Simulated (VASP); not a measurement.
Set up this calculation in VASP 6.6.1, as the native input.

```
Task                   : single point
Functional             : r2SCAN
Dispersion             : D3(BJ)
Potentials or basis    : VASP PAW PBE potentials, release 64 (O_h, H_h, C_h, N_h)
Cutoff                 : 1100 eV
k mesh                 : 1 × 1 × 1
Occupations            : fermi-dirac, width 0.02 eV
Spin                   : no spin polarisation
Dipole correction      : no
Further INCAR settings : LREAL = Auto; ALGO = Normal; EDIFF = 1e-06; NBANDS = 39
```

The system is H11C2NO4.

```
O H C N
1.0
     5.91548    0.00000    0.00000
     0.00000    5.91548    0.00000
     0.00000    0.00000    5.91548
O H C N
4 11 2 1
Direct
  0.36303 0.26437 0.24446
  0.66395 0.96205 0.10200
  0.27022 0.72232 0.06192
  0.01315 0.95091 0.71311
  0.30878 0.40139 0.16562
  0.24062 0.15781 0.26776
  0.72828 0.99770 0.95929
  0.59855 0.09847 0.15762
  0.16295 0.76805 0.94572
  0.39485 0.82871 0.04968
  0.91913 0.87371 0.59890
  0.15399 0.98582 0.64799
  0.65905 0.46091 0.87224
  0.58886 0.27365 0.65748
  0.84989 0.43792 0.62394
  0.66610 0.43192 0.68664
  0.53810 0.62705 0.61674
  0.45678 0.79983 0.57299
```

The input as run:

POSCAR

```
H11C2NO4
1.0
    5.9154820000      0.0000000000      0.0000000000
    0.0000000000      5.9154820000      0.0000000000
    0.0000000000      0.0000000000      5.9154820000
O H C N
4 11 2 1
Direct
    0.3630304344      0.2643740612      0.2444602147
    0.6639526585      0.9620517821      0.1020035223
    0.2702231196      0.7223249094      0.0619222576
    1.0131549720      0.9509115234      0.7131117971
    0.3087829529      0.4013874102      0.1656162592
    0.2406228267      0.1578062447      0.2677550198
    0.7282753967      0.9977039910     -0.0407067421
    0.5985480135      1.0984734634      0.1576202920
    0.1629453018      0.7680523751     -0.0542812910
    0.3948452552      0.8287067732      0.0496831873
    0.9191305121      0.8737073327      0.5989030142
    1.1539888043      0.9858199214      0.6479945337
    0.6590502684      0.4609091871      0.8722366157
    0.5888615670      0.2736547926      0.6574781227
    0.8498884791      0.4379186683      0.6239390129
    0.6660995672      0.4319174667      0.6866388910
    0.5380964730      0.6270494949      0.6167375710
    0.4567844176      0.7998333864      0.5729879662
```

INCAR.step1

```
SYSTEM = H11C2NO4
ALGO = Normal
EDIFF = 1E-5
ENCUT = 1100
GGA = PE
GGA_COMPAT = .False.
ISMEAR = -1
LASPH = .True.
LCHARG = .False.
LREAL = Auto
LWAVE = .True.
NBANDS = 39
NELM = 120
PREC = Accurate
SIGMA = 0.02
```

INCAR.step2

```
SYSTEM = H11C2NO4
ALGO = Normal
EDIFF = 1E-6
ENCUT = 1100
GGA_COMPAT = .False.
ISIF = 2
ISMEAR = -1
ISTART = 1
IVDW = 12
LASPH = .True.
LCHARG = .False.
LMIXTAU = .True.
LREAL = Auto
LWAVE = .False.
METAGGA = R2SCAN
NBANDS = 39
NELM = 120
PREC = Accurate
SIGMA = 0.02
VDW_A1 = 0.49484001
VDW_A2 = 5.73083694
VDW_S6 = 1.0
VDW_S8 = 0.78981345
```

KPOINTS

```
k-points
0
Gamma
  1 1 1
  0 0 0
```

Potentials or basis: VASP PAW PBE potentials, release 64 (O_h, H_h, C_h, N_h).

Run with:

```bash
$ cat potpaw_PBE.64/O_h/POTCAR potpaw_PBE.64/H_h/POTCAR potpaw_PBE.64/C_h/POTCAR potpaw_PBE.64/N_h/POTCAR > POTCAR
$ cp INCAR.step1 INCAR
$ mpirun -np 1 vasp_gam > vasp.out
$ cp INCAR.step2 INCAR
$ mpirun -np 1 vasp_gam > vasp.out
```

It gave:

- Pressure: -0.9 GPa
- Largest force: 2.545 eV/Å
- Dispersion energy per atom: -0.018 eV

Caveat: the k points lie up to 1.06 Å⁻¹ apart, too coarse for converged energies, forces and pressures; the PAW data sets were made with another functional, which shifts forces and pressure a little.

Run time: 2.4 min on 1 thread of Intel(R) Xeon(R) Platinum 8259CL CPU @ 2.50GHz (Skylake/Cascade Lake), with other jobs on the host, peak memory 0.62 GiB.
